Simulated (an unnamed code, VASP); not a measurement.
# One calculation of AlH3, two programs

```xyz
8
Lattice="0.0000 0.0000 3.4298 4.7174 0.0000 0.0000 0.0000 4.7174 0.0000" Properties=species:S:1:pos:R:3 pbc="T T T"
Al    2.3587    2.3587    0.0000
Al    0.0000    0.0000    0.0000
H     3.8295    1.4707    0.0000
H     3.2467    3.8295    3.4298
H     2.3587    2.3587    1.7149
H     0.8880    3.2467    3.4298
H     1.4707    0.8880    0.0000
H     4.7174    0.0000    1.7149
```

Alike in both runs: task single point; functional PBE; k mesh 4 × 4 × 4; occupations gaussian, width 0.1 eV; no spin polarisation.

|  | VASP | unnamed code |
| --- | --- | --- |
| version | VASP 6.6.1 | unnamed code |
| potentials or method | VASP PAW PBE potentials, release 64 (Al, H) | scalar-relativistic, plane waves, PAW |
| plane-wave cutoff (eV) | 500 | 420 |
| valence electrons in the cell | 12 | 12 |

The unnamed code gave:

| Quantity | Value |
| --- | --- |
| gap on the k mesh at the Fermi level (eV) | 0.81 |
| least direct gap on the mesh (eV) | 1.45 |
| pressure (GPa) | 0.0 |

**Question.** Estimate VASP's values.

**Answer.** gap on the k mesh at the Fermi level (eV): 0.80; least direct gap on the mesh (eV): 1.44; pressure (GPa): -0.3.

The k mesh is coarse, so the values compare programs but aren't converged.

How long it took:

|  | VASP | unnamed code |
| --- | --- | --- |
| wall time | not given | 1.3 s |
| run on | 1 core | 1 thread |
| processor | Intel Xeon (Emerald Rapids) | Arm Neoverse V1 |
| launch command | `mpirun -np 1 vasp_std > vasp.out` | `dft run input.yaml --threads 1 --pin off --max-ram 2048MiB --backend cpu --events-out ev --progress --plain --runs-dir out` |

Each time is that of a single run on a shared host, so it is rough. A time includes anything else that the run computed. The unnamed code was a development build.
